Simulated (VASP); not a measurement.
AlN, 26 atoms in the cell. The cell holds a slab with vacuum, 26 atoms: a = 3.113 Å, b = 4.403 Å, c = 32.678 Å, α = 90.00°, β = 90.00°, γ = 90.00°. 

- Program: VASP 6.6.1
- Task: single point
- Functional: PBE
- Potentials or basis: VASP PAW PBE potentials, release 64 (Al, N)
- Cutoff: 520 eV
- k mesh: 5 × 4 × 1
- Occupations: gaussian, width 0.03 eV
- Spin: no spin polarisation
- Dipole correction: yes
- Further INCAR settings: ALGO = Normal; EDIFF = 1e-06; NBANDS = 71; NELMDL = -8

Potentials or basis: VASP PAW PBE potentials, release 64 (Al, N).

Command:

```console
$ cat potpaw_PBE.64/Al/POTCAR potpaw_PBE.64/N/POTCAR > POTCAR
$ mpirun -np 1 vasp_std > vasp.out
```

Hardware: 1 thread of Oxide Virtual Turin-like Processor, with other jobs on the host.

Problem. Estimate the wall time of this run.

Solution. Wall time 21 min on 1 thread of Oxide Virtual Turin-like Processor (shared host), peak memory 0.56 GiB. Counts: scf iterations 29, k points 9.
